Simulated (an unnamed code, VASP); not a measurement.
**SiO2: VASP beside the unnamed code**

Contents of POSCAR:

```
SiO2
1.0
   -4.4720405200      4.4720405200      2.6117703500
    4.4720405200     -4.4720405200      2.6117703500
    4.4720405200      4.4720405200     -2.6117703500
Si O
4 8
Direct
    0.1768885800      0.1768885800      0.3537771600
    0.8231114200      0.1768885800      0.0000000000
    0.1768885800      0.8231114200      0.0000000000
    0.8231114200      0.8231114200      0.6462228400
    0.5000000000      0.5000000000      0.5000000000
    0.0000000000      0.5000000000      0.0000000000
    0.5000000000      0.0000000000      0.0000000000
    0.0000000000      0.0000000000      0.5000000000
    0.0000000000      0.2085486600      0.2085486600
    0.7914513400      0.0000000000      0.7914513400
    0.2085486600      0.0000000000      0.2085486600
    0.0000000000      0.7914513400      0.7914513400
```

The input INCAR.step1:

```
PREC = Accurate ; ENCUT = 520
ISMEAR = 0 ; SIGMA = 0.02
LREAL = F ; LASPH = T
NELM = 100 ; NBANDS = 44
GGA = PE ; ALGO = Normal
EDIFF = 1E-4 ; LWAVE = T
LCHARG = F
```

INCAR.step2

```
PREC = Accurate ; ENCUT = 520
EDIFF = 1E-6 ; ISMEAR = 0
SIGMA = 0.02 ; LREAL = F
LASPH = T ; NELM = 100
ALGO = Normal ; ISIF = 2
LWAVE = F ; LCHARG = F
METAGGA = R2SCAN ; LMIXTAU = T
NBANDS = 44 ; ISTART = 1
```

KPOINTS

```
regular mesh
0
Gamma
  6 6 6
```

Input for the unnamed code:

```yaml
crystal:
  lattice:
    - [-4.47204052, 4.47204052, 2.61177035]
    - [4.47204052, -4.47204052, 2.61177035]
    - [4.47204052, 4.47204052, -2.61177035]
  atoms:
    - { symbol: Si, position: [0.17688858, 0.17688858, 0.35377716] }
    - { symbol: Si, position: [0.82311142, 0.17688858, 0.0] }
    - { symbol: Si, position: [0.17688858, 0.82311142, 0.0] }
    - { symbol: Si, position: [0.82311142, 0.82311142, 0.64622284] }
    - { symbol: O, position: [0.5, 0.5, 0.5] }
    - { symbol: O, position: [0.0, 0.5, 0.0] }
    - { symbol: O, position: [0.5, 0.0, 0.0] }
    - { symbol: O, position: [0.0, 0.0, 0.5] }
    - { symbol: O, position: [0.0, 0.20854866, 0.20854866] }
    - { symbol: O, position: [0.79145134, 0.0, 0.79145134] }
    - { symbol: O, position: [0.20854866, 0.0, 0.20854866] }
    - { symbol: O, position: [0.0, 0.79145134, 0.79145134] }
basis:
  ecutwfc: 500
kpoints:
  mp_grid: { grid: [6, 6, 6] }
hamiltonian:
  xc: r2scan
scf:
  occupations: { method: gaussian, width: 0.02 }
output:
  forces: true
  stress: true
  eigenvalues: true
  populations: true
```

Alike in both runs: task single point; functional r2SCAN; k mesh 6 × 6 × 6; occupations gaussian, width 0.02 eV; no spin polarisation.

```csv
,VASP,unnamed code
version,VASP 6.6.1,unnamed code
potentials or method,"VASP PAW PBE potentials, release 64 (Si, O)","scalar-relativistic, plane waves, PAW"
plane-wave cutoff (eV),520,500
valence electrons in the cell,64,64
```

|  | VASP | unnamed code | unnamed code less VASP |
| --- | --- | --- | --- |
| gap on the k mesh at the Fermi level (eV) | 6.07 | 6.08 | +0.008 |
| least direct gap on the mesh (eV) | 6.08 | 6.08 | +0.008 |
| pressure (GPa) | 0.2 | 0.1 | -0.11 |
| traceless stress, the component that is largest in VASP (GPa) | 0.15 | 0.17 | +0.021 |
| rms of the force components (eV/Å) | 0.003 | 0.010 | +0.0071 |

VASP's potentials were made for PBE, not for r2SCAN. Atom by atom the forces differ by 0.011 eV/Å (rms over components).

How long it took:

- unnamed code: 20 s of wall time on 2 threads of an Arm Neoverse V2, started by `dft run input.yaml --threads 2 --pin off --max-ram 5120MiB --backend cpu --events-out ev --progress --plain --runs-dir out`.

Each run was timed once on a shared host, so it is rough. A time includes anything else that the run computed. The unnamed code was a development build.
